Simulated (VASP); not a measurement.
Wanted: the native input for a VASP 6.6.1 run.

| Quantity | Value |
| --- | --- |
| Task | single point |
| Functional | PBE |
| Potentials or basis | VASP PAW PBE potentials, release 64 (Rb_sv, Tl_d, N) |
| Cutoff | 600 eV |
| k mesh | 3 × 3 × 4 |
| Occupations | gaussian, width 0.15 eV |
| Spin | no spin polarisation |
| Dipole correction | no |
| Further INCAR settings | ALGO = Normal; EDIFF = 1e-06; NBANDS = 28 |

The structure of RbTl2N lies in POSCAR:

```
RbTl2N
1.0
    5.8912580914      0.0000000000      0.0000000000
   -2.9456290457      5.1019791674      0.0000000000
    0.0000000000      0.0000000000      4.4968913325
Rb Tl N
1 2 1
Direct
    0.3333333333      0.6666666667      0.0000000000
    0.0000000000      0.0000000000      0.5000000000
    0.6666666667      0.3333333333      0.0000000000
    0.6666666667      0.3333333333      0.5000000000
```

The cell was generated, and may not be a known phase.

One way to write it, as run:

INCAR

```
SYSTEM = RbTl2N
ALGO = Normal
EDIFF = 1E-6
ENCUT = 600
GGA = PE
GGA_COMPAT = .FALSE.
ISIF = 2
ISMEAR = 0
LASPH = .TRUE.
LCHARG = .FALSE.
LREAL = .FALSE.
LWAVE = .FALSE.
NBANDS = 28
NELM = 120
PREC = Accurate
SIGMA = 0.15
```

KPOINTS

```
k-points
0
G
  3 3 4
  0 0 0
```

Potentials or basis: VASP PAW PBE potentials, release 64 (Rb_sv, Tl_d, N).

Launch:

```sh
$ cat potpaw_PBE.64/Rb_sv/POTCAR potpaw_PBE.64/Tl_d/POTCAR potpaw_PBE.64/N/POTCAR > POTCAR
$ mpirun -np 1 vasp_std > vasp.out
```

It gave:

```yaml
Pressure: 0.0 GPa
Band_gap_on_the_k_mesh: 0.13 eV (least direct gap 0.28 eV)
```

Caveat: spin-orbit coupling is left out, which moves the levels of the heavy elements.

It took 52 s on 1 thread of Intel Xeon 8481C (shared host), peak memory 0.29 GiB.
